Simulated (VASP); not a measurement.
# Al18HCl in VASP: further runs

Al18HCl is run at these levels: PBE+D3(BJ); tasks: single point.

Everything below comes from runs of VASP 6.6.1. Logs are shortened: lines on timing, memory, paths and dates and some standing lists are left out, and cuts for length are marked.

### Step 1. The cell of the first run

The cell holds a slab with vacuum, 20 atoms: a = 5.728 Å, b = 8.591 Å, c = 15.677 Å, α = 90.00°, β = 90.00°, γ = 60.00°.

### Step 2. Single point, PBE+D3(BJ)

Input file INCAR:

```
SYSTEM = Al18HCl
PREC     = Accurate       ! precision mode
ENCUT    = 400            ! plane-wave cutoff, eV
EDIFF    = 1E-6           ! SCF threshold, eV
ISMEAR   = 0              ! smearing method
SIGMA    = 0.15           ! smearing width, eV
LREAL    = .False.        ! projectors in reciprocal space
LASPH    = .True.         ! aspherical terms in the spheres
NELM     = 120            ! most SCF steps
ALGO     = Normal         ! electronic algorithm
ISIF     = 2              ! what is computed and relaxed
LWAVE    = .False.        ! write WAVECAR
LCHARG   = .False.        ! write CHGCAR
GGA      = PE             ! functional
IVDW     = 12             ! dispersion correction
NBANDS   = 47             ! bands
GGA_COMPAT= .False.      
NELMDL   = -8
```

Input file KPOINTS:

```
regular mesh
0
Gamma
  3 2 1
  0 0 0
```

Input file POSCAR:

```
Al18HCl
1.0
    5.7275650000      0.0000000000      0.0000000000
    4.2956740000      7.4403250000      0.0000000000
    0.0000000000      0.0000000000     15.6765370000
Al Cl H
18 1 1
Direct
    0.1666665958      0.1111111410      0.0637895984
    0.6666666831      0.1111111410      0.0637895984
    0.1666667458      0.4444444295      0.0637895984
    0.6666666585      0.4444444295      0.0637895984
    0.1666666204      0.7777778524      0.0637895984
    0.6666667077      0.7777778524      0.0637895984
   -0.1675891928      0.2213682870      0.2142309874
    0.3318168573      0.2222038688      0.2205640187
   -0.1641113579      0.5551695658      0.2188848851
    0.3325423986      0.5547522454      0.2144086414
   -0.1724907320      0.8907170050      0.2163498227
    0.3379096383      0.8868486256      0.2149919973
    0.0004501370      0.0032315793      0.3648890696
    0.4964061565      0.0100457977      0.3988759125
   -0.0215164609      0.3420990347      0.3676502661
    0.5037558330      0.3380414162      0.3651480553
   -0.0144391405      0.6806859915      0.3667912116
    0.4946870413      0.6705371069      0.3668452414
    0.4038980602      0.1248022096      0.5369224721
    0.1276519831      0.3462015436      0.4607447423
```

Potentials or basis: VASP PAW PBE potentials, release 64 (Al, Cl, H).

Run with:

```sh
$ cat potpaw_PBE.64/Al/POTCAR potpaw_PBE.64/Cl/POTCAR potpaw_PBE.64/H/POTCAR > POTCAR
$ mpirun -np 1 vasp_std > vasp.out
```

OUTCAR:

```text
SYSTEM = Al18HCl
   PREC = Accurate
   ENCUT = 400
   EDIFF = 1E-6
   ISMEAR = 0
   LREAL = .False.
   LASPH = .True.
   NELM = 120
   ISIF = 2
   GGA = PE
   IVDW = 12
   NELMDL = -8
 IVDW          = 12

 ion  position               nearest neighbor table
   1  0.167  0.111  0.064-   2 2.86   4 2.86   5 2.86   3 2.86   6 2.86   2 2.86   7 2.88  12 2.90
                             8 2.96
   2  0.667  0.111  0.064-   1 2.86   4 2.86   3 2.86   5 2.86   6 2.86   1 2.86   7 2.87  11 2.90
                             8 2.97
   3  0.167  0.444  0.064-   4 2.86   2 2.86   1 2.86   5 2.86   6 2.86   4 2.86  10 2.88   9 2.93
                             8 2.96
   4  0.667  0.444  0.064-   3 2.86   2 2.86   1 2.86   5 2.86   3 2.86   6 2.86   7 2.88  10 2.88
                             9 2.95
   5  0.167  0.778  0.064-   6 2.86   2 2.86   1 2.86   3 2.86   4 2.86   6 2.86  10 2.89  12 2.89
                            11 2.92
   6  0.667  0.778  0.064-   5 2.86   2 2.86   1 2.86   3 2.86   5 2.86   4 2.86  12 2.88  11 2.90
                             9 2.94
   7  0.832  0.221  0.214-  11 2.86  10 2.86   8 2.87   8 2.87  13 2.87  16 2.87   2 2.87   9 2.88
                             1 2.88   4 2.88  12 2.88  15 2.90
   8  0.332  0.222  0.221-  16 2.84  11 2.84   9 2.85  10 2.86  12 2.87   7 2.87   7 2.87  15 2.90
                             1 2.96   3 2.96   2 2.97  14 3.21
   9  0.836  0.555  0.219-  15 2.82  10 2.84   8 2.85  12 2.85  11 2.86  17 2.86  18 2.87   7 2.88
[... 4 lines left out ...]
                             2 2.90  12 2.91   5 2.92  14 3.30
  12  0.338  0.887  0.215-  11 2.82   9 2.85   8 2.87  10 2.87  18 2.87   6 2.88   7 2.88  13 2.89
                             5 2.89   1 2.90  11 2.91  14 3.35
  13  0.000  0.003  0.365-  17 2.81  18 2.84  15 2.85  16 2.86   7 2.87  11 2.88  12 2.89  14 2.91
                            14 2.92
  14  0.496  0.010  0.399-  19 2.33  17 2.86  16 2.89  13 2.91  13 2.92  15 2.95  18 2.96   8 3.21
                            11 3.30  12 3.35
  15  0.978  0.342  0.368-  20 1.70  16 2.74  18 2.80   9 2.82  13 2.85   8 2.90   7 2.90  17 2.93
                            14 2.95  16 2.99
  16  0.504  0.338  0.365-  15 2.74  18 2.83   8 2.84  13 2.86  10 2.86   7 2.87  14 2.89  17 2.96
                            15 2.99
  17  0.986  0.681  0.367-  13 2.81  11 2.83  18 2.86  14 2.86   9 2.86  18 2.87  15 2.93  10 2.95
                            16 2.96
  18  0.495  0.671  0.367-  15 2.80  16 2.83  13 2.84  17 2.86   9 2.87  17 2.87  12 2.87  10 2.91
                            14 2.96
  19  0.404  0.125  0.537-  14 2.33
  20  0.128  0.346  0.461-  15 1.70

  LATTYP: Found a simple monoclinic cell.
 ALAT       =     5.7275650000
 B/A-ratio  =     2.7370334514
 C/A-ratio  =     1.3228756151
 COS(beta)  =    -0.1889822093

  Lattice vectors:

 A1 = (   5.7275650000,   0.0000000000,   0.0000000000)
 A2 = (   0.0000000000,   0.0000000000, -15.6765370000)
 A3 = (  -1.4318910000,   7.4403250000,   0.0000000000)

Analysis of symmetry for initial positions (statically):
[... 175 lines left out ...]
   EFERMI_NEDOS =   21; number of points for ismear=-14 and -15
   IALGO  =     38    algorithm
   IMIX   =      4    mixing-type and parameters
     AMIX     =   0.40;   BMIX     =  1.00
     AMIX_MAG =   1.60;   BMIX_MAG =  1.00
  volume/ion in A,a.u.               =      33.40       225.41
  Fermi-wavevector in a.u.,A,eV,Ry     =   0.741199  1.400663  7.474710  0.549376
  Thomas-Fermi vector in A             =   1.835783
   LORBIT       =      0    0 simple, 1 ext, 2 COOP (PROOUT), +10 PAW based schemes
   GGA     = PE    functional components
   LHFCALC =     F    Hartree Fock is set to
   AEXX    =    0.0000 exact exchange contribution
   IVDW    =    12    specifies the selected vdW correction
   LEPSILON=     F    determine dielectric tensor
   LRPA    =     F    only Hartree local field effects (RPA)
 non-spin polarized calculation
 Gauss-broadening in eV      SIGMA  =   0.15
  energy-cutoff  :      400.00
  volume of cell :      668.05
 maximum number of plane-waves:     12139
 NGX is ok and might be reduce to    40

 number of electron      61.9999999 magnetization

 Free energy of the ion-electron system (eV)
  ---------------------------------------------------
  ext. energy  EPLUGINS =         0.00000000
  ---------------------------------------------------
  free energy    TOTEN  =       -69.60243666 eV

  energy without entropy =      -69.45036784  energy(sigma->0) =      -69.52640225

 E-fermi :   1.2244     XC(G=0):  -6.0699

 val. band max:        1.1853225135   @ k =   0.0000   0.5000   0.0000
 cond. band min:       1.2321247455   @ k =   0.0000   0.0000   0.0000
 fundamental gap:      0.0468022320
 Fermi energy:         1.2243845555

 k-point     1 :       0.0000    0.0000    0.0000
  band No.  band energies     occupation
      1     -13.6426      2.00000
      2      -8.9637      2.00000
      3      -7.3493      2.00000
      4      -6.3634      2.00000
      5      -6.2839      2.00000
      6      -5.1965      2.00000
[... 173 lines left out ...]
     42       3.7512      0.00000
     43       3.8154      0.00000
 [bands above 43 left out]

------------------------ aborting loop because EDIFF is reached ----------------------------------------

 Edisp (eV)   -4.29203

 E8    (eV) :    -1.9647

  FORCE on cell =-STRESS in cart. coord.  units (eV):
  Direction    XX          YY          ZZ          XY          YZ          ZX
  --------------------------------------------------------------------------------------
  -------------------------------------------------------------------------------------
  Total     -14.63855   -12.52593    -4.05820    -0.24409    -1.99505     0.24738
  in kB     -35.10724   -30.04060    -9.73267    -0.58540    -4.78467     0.59329
  external pressure =      -24.96 kB  Pullay stress =        0.00 kB

 VOLUME and BASIS-vectors are now :
 -----------------------------------------------------------------------------
  energy-cutoff  :      400.00
  volume of cell :      668.05
      direct lattice vectors                 reciprocal lattice vectors
     5.727565000  0.000000000  0.000000000     0.174594265 -0.100802054  0.000000000
     4.295674000  7.440325000  0.000000000     0.000000000  0.134402731  0.000000000
     0.000000000  0.000000000 15.676537000     0.000000000  0.000000000  0.063789598

 POSITION                                       TOTAL-FORCE (eV/Angst)
 -----------------------------------------------------------------------------------
      1.43189      0.82670      1.00000         0.022178      0.011013      0.091257
      4.29567      0.82670      1.00000        -0.023050      0.045233     -0.014005
      2.86378      3.30681      1.00000         0.052869      0.038043      0.255808
      5.72757      3.30681      1.00000        -0.027292      0.046249      0.112133
      4.29567      5.78692      1.00000         0.020119     -0.029439      0.063478
      7.15946      5.78692      1.00000        -0.019971     -0.063042      0.023060
[... 12 lines left out ...]
      2.84946      0.92857      8.41709         0.271929     -0.876353     -0.112669
      2.21830      2.57585      7.22288        -0.208123      0.357550     -0.776384
 -----------------------------------------------------------------------------------
    total drift:                               -0.000212     -0.000412      0.000203

  FREE ENERGIE OF THE ION-ELECTRON SYSTEM (eV)
  ---------------------------------------------------
  free  energy   TOTEN  =       -73.8944709488 eV

  energy  without entropy=      -73.7424021310  energy(sigma->0) =      -73.81843654
```

OSZICAR:

```text
N       E                     dE             d eps       ncg     rms          rms(c)
DAV:   1     0.164546087324E+03    0.16455E+03   -0.17319E+04   376   0.801E+02
DAV:   2    -0.513258581247E+02   -0.21587E+03   -0.20347E+03   468   0.147E+02
DAV:   3    -0.713796829408E+02   -0.20054E+02   -0.19244E+02   528   0.390E+01
[... 16 lines left out ...]
DAV:  20    -0.696023585474E+02   -0.22184E-03   -0.23571E-05   432   0.173E-02    0.538E-03
DAV:  21    -0.696024157594E+02   -0.57212E-04   -0.91461E-06   456   0.841E-03    0.433E-03
DAV:  22    -0.696024352369E+02   -0.19477E-04   -0.34938E-06   400   0.439E-03    0.182E-03
DAV:  23    -0.696024362992E+02   -0.10623E-05   -0.33863E-07   344   0.228E-03    0.146E-03
DAV:  24    -0.696024366558E+02   -0.35662E-06   -0.13422E-07   273   0.155E-03
   1 F= -.73894471E+02 E0= -.73818437E+02  d E =-.152069E+00
```

stdout:

```text
POSCAR found type information on POSCAR AlClH
 POSCAR found :  3 types and      20 ions
 scaLAPACK will be used
 -----------------------------------------------------------------------------
|                                                                             |
|                                                                             |
|     You have a (more or less) 'large supercell' and for larger cells it     |
[... 25 lines left out ...]
 -----------------------------------------------------------------------------

 POSCAR, INCAR and KPOINTS ok, starting setup
 FFT: planning ... GRIDC
 FFT: planning ... GRID_SOFT
 FFT: planning ... GRID
 WAVECAR not read
 entering main loop
```

Run time: 3.7 min. Hardware: 1 thread of Intel Xeon 8481C, shared host; peak memory 0.53 GiB.

Results:

```
Free energy                : -73.8945 eV
Largest force              : 0.924 eV/Å
Band gap on the k mesh     : zero (bands 31 and 32 overlap by 0.13 eV)
Dispersion energy per atom : -0.215 eV
```

Forces in eV/Å, atoms in the order of the input:
```
Al   0.022  0.011  0.091
Al  -0.023  0.045 -0.014
Al   0.053  0.038  0.256
Al  -0.027  0.046  0.112
Al   0.020 -0.029  0.063
Al  -0.020 -0.063  0.023
Al  -0.003 -0.004 -0.028
Al  -0.002 -0.010  0.019
Al   0.011  0.044 -0.005
Al   0.002  0.009 -0.006
Al   0.017 -0.012  0.018
Al   0.002 -0.025 -0.022
Al   0.014  0.063 -0.019
Al   0.029  0.101  0.398
Al  -0.104  0.065 -0.016
Al  -0.026  0.062  0.018
Al  -0.005  0.099 -0.006
Al  -0.024  0.080  0.006
Cl   0.272 -0.876 -0.113
H   -0.208  0.358 -0.776
```

Caveat: the k points lie up to 0.42 Å⁻¹ apart; there is no dipole correction, which matters where the two faces differ.

### Step 3. Single point, PBE+D3(BJ)

Input file INCAR:

```
SYSTEM = Al18HCl
PREC     = Accurate       ! precision mode
ENCUT    = 400            ! plane-wave cutoff, eV
EDIFF    = 1E-6           ! SCF threshold, eV
ISMEAR   = 0              ! smearing method
SIGMA    = 0.15           ! smearing width, eV
LREAL    = .FALSE.        ! projectors in reciprocal space
LASPH    = .TRUE.         ! aspherical terms in the spheres
NELM     = 120            ! most SCF steps
ALGO     = Normal         ! electronic algorithm
ISIF     = 2              ! what is computed and relaxed
LWAVE    = .FALSE.        ! write WAVECAR
LCHARG   = .FALSE.        ! write CHGCAR
GGA      = PE             ! functional
IVDW     = 12             ! dispersion correction
NBANDS   = 47             ! bands
GGA_COMPAT= .FALSE.      
NELMDL   = -8
```

Input file KPOINTS:

```
regular mesh
0
G
  3 2 1
  0 0 0
```

Input file POSCAR:

```
Al18HCl
1.0
    5.7275650000      0.0000000000      0.0000000000
    4.2956740000      7.4403250000      0.0000000000
    0.0000000000      0.0000000000     15.6765370000
Al Cl H
18 1 1
Direct
    0.1666665958      0.1111111410      0.0637895984
    0.6666666831      0.1111111410      0.0637895984
    0.1666667458      0.4444444295      0.0637895984
    0.6666666585      0.4444444295      0.0637895984
    0.1666666204      0.7777778524      0.0637895984
    0.6666667077      0.7777778524      0.0637895984
   -0.1673097719      0.2213267566      0.2140634759
    0.3335128656      0.2209945130      0.2184807780
   -0.1652187995      0.5551034397      0.2170489567
    0.3320353515      0.5548463273      0.2140977309
   -0.1724216619      0.8909626932      0.2162055944
    0.3358901554      0.8887325486      0.2154612974
   -0.0003649303      0.0029185553      0.3652106329
    0.4986585055      0.0039556068      0.3803780133
   -0.0196092317      0.3430637775      0.3623467989
    0.5013579487      0.3373516614      0.3640300788
   -0.0069268182      0.6736299826      0.3668662920
    0.4949571721      0.6691580005      0.3668782206
    0.3407874885      0.1797870389      0.5440278679
    0.1806549200      0.3065528724      0.4810404874
```

Potentials or basis: VASP PAW PBE potentials, release 64 (Al, Cl, H).

Run with:

```sh
$ cat potpaw_PBE.64/Al/POTCAR potpaw_PBE.64/Cl/POTCAR potpaw_PBE.64/H/POTCAR > POTCAR
$ mpirun -np 1 vasp_std > vasp.out
```

It took 4.8 min on 1 thread of Intel Xeon 8481C, shared host; peak memory 0.58 GiB.

The run converged. Its results:

| Property | Result |
| --- | --- |
| Free energy | -73.6534 eV |
| Largest force | 0.547 eV/Å |
| Band gap on the k mesh | zero (bands 31 and 32 overlap by 0.05 eV) |
| Dispersion energy per atom | -0.215 eV |

Forces on the atoms (eV/Å):
```
Al   0.049  0.023  0.070
Al  -0.051  0.030  0.033
Al   0.016 -0.021  0.138
Al  -0.004  0.031  0.067
Al  -0.019 -0.030  0.077
Al   0.002 -0.024  0.065
Al  -0.013 -0.013 -0.091
Al   0.015 -0.024 -0.134
Al  -0.013  0.078 -0.139
Al  -0.004  0.020 -0.027
Al   0.033 -0.019  0.008
Al  -0.019  0.005 -0.013
Al  -0.015  0.057 -0.008
Al   0.002 -0.004 -0.389
Al   0.049 -0.008 -0.079
Al  -0.114  0.044 -0.043
Al   0.005 -0.055 -0.011
Al  -0.022  0.050 -0.016
Cl  -0.087  0.255  0.165
H    0.192 -0.396  0.325
```

Levels at points of the mesh, in eV from the Fermi level:
```
           k point  band 28  band 29  band 30  band 31  band 32  band 33  band 34  band 35
(0.00, 0.00, 0.00)    -0.33    -0.29    -0.07    -0.07    -0.01     0.19     0.27     0.65
(0.00, 0.50, 0.00)    -1.33    -0.33    -0.23    -0.12    -0.08    -0.04    -0.01     1.13
```

Caveat: the k points lie up to 0.42 Å⁻¹ apart; there is no dipole correction, which matters where the two faces differ.

The gap in the log of VASP goes by the Fermi energy; the results here count the filled bands.